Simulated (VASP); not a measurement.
# Nd2Y2Cl: single point with PBE

The system is Nd2Y2Cl.

```xyz
5
Lattice="3.7376 0.0000 0.0000 -1.8688 3.2369 0.0000 0.0000 0.0000 12.8401" Properties=species:S:1:pos:R:3 pbc="T T T"
Nd    0.0000    2.1579    4.2050
Nd    1.8688    1.0790    8.6351
Y     0.0000    2.1579   11.4313
Y     1.8688    1.0790    1.4088
Cl    0.0000    0.0000    6.4200
```

The cell was built from a structure type or drawn by symmetry, and may not be a known phase.

```json
{"Program": "VASP 6.6.1", "Task": "single point", "Functional": "PBE", "Potentials or basis": "VASP PAW PBE potentials, release 64 (Nd_3, Y_sv, Cl), 4f in core", "Cutoff": "500 eV", "k mesh": "5 × 5 × 2", "Occupations": "gaussian, width 0.2 eV", "Spin": "no spin polarisation", "Dipole correction": "no", "Mended": "yes", "Further INCAR settings": "ALGO = Normal; EDIFF = 1e-06; NBANDS = 34"}
```

The pressure is 0.3 GPa. The largest force is 0.079 eV/Å and the band gap on the k mesh is zero (an odd number of electrons rules out a gap without spin polarisation).

Forces in eV/Å, atoms in the order of the input:
```
Nd   0.000  0.000  0.051
Nd   0.000  0.000 -0.051
Y    0.000  0.000  0.079
Y    0.000  0.000 -0.079
Cl   0.000  0.000  0.000
```

Stress tensor (GPa, compression positive):
```
0.18 0.00 0.00
0.00 0.18 0.00
0.00 0.00 0.45
```

Levels at points of the mesh, in eV from the Fermi level:
```
           k point  band 22  band 23  band 24  band 25  band 26  band 27  band 28  band 29  band 30  band 31
(0.00, 0.00, 0.00)    -2.56    -2.13    -1.38     0.49     1.09     1.09     1.28     1.51     1.51     1.66
(0.00, 0.00, 0.50)    -2.94    -1.85    -1.38     0.78     0.89     1.17     1.17     1.40     1.40     1.49
```

Run time: 36 s on 1 thread of Intel(R) Xeon(R) 6975P-C (Granite Rapids), with other jobs on the host, peak memory 0.28 GiB.

Caveat: the k points lie up to 0.39 Å⁻¹ apart, too coarse for converged energies and pressures of a metal; spin-orbit coupling is left out, which moves the levels of the heavy elements; the 4f electrons are frozen in the core, so they carry no moment and show no levels; an odd number of electrons without spin polarisation forces a metal; a magnetic or distorted state may lie lower; the run has no spin polarisation. Spin polarisation is off, so any magnetic state and its effect on volume and gap are missing.
